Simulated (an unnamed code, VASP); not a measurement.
# ZnSe in VASP and in the unnamed code

```
Zn Se
1.0
     4.05363    0.00000    0.00000
     0.00000    5.73270    0.00000
     0.00000    0.00000   22.08040
Zn Se
4 4
Direct
  0.00000 0.87500 0.36231
  0.50000 0.37500 0.45410
  0.00000 0.87500 0.54590
  0.50000 0.37500 0.63769
  0.50000 0.62500 0.36231
  0.00000 0.12500 0.45410
  0.50000 0.62500 0.54590
  0.00000 0.12500 0.63769
```

Alike in both runs: task relaxation of the atoms; functional PBE; k mesh 6 × 5 × 1; occupations fermi-dirac, width 0.02 eV; no spin polarisation.

```csv
,VASP,unnamed code
version,VASP 6.6.1,unnamed code
potentials or method,"VASP PAW PBE potentials, release 64 (Zn, Se)","PAW with the unnamed code's default frozen-core files, scalar-relativistic"
plane-wave cutoff (eV),520,420
valence electrons in the cell,72,112
```

|  | VASP | unnamed code | unnamed code less VASP |
| --- | --- | --- | --- |
| gap on the k mesh at the Fermi level, each at its own relaxed structure (eV) | 1.84 | 1.85 | +0.007 |

VASP's potentials hold 72 valence electrons a cell and the unnamed code's 112, so a difference there can come from the potentials and not from the codes. The unnamed code's warnings: stress scf threshold loose.

Run times:

- unnamed code: 85 s of wall time on 3 threads of an Intel Xeon Platinum 8488C (Sapphire Rapids), started by `dft run input.yaml --threads 3 --pin off --max-ram 8192MiB --backend cpu --events-out ev --progress --plain --runs-dir out`.

Each run was timed once on a shared host, so it is rough. The unnamed code's time covers its whole relaxation, of 7 steps. The unnamed code was a development build. These times show the scale of the cost.
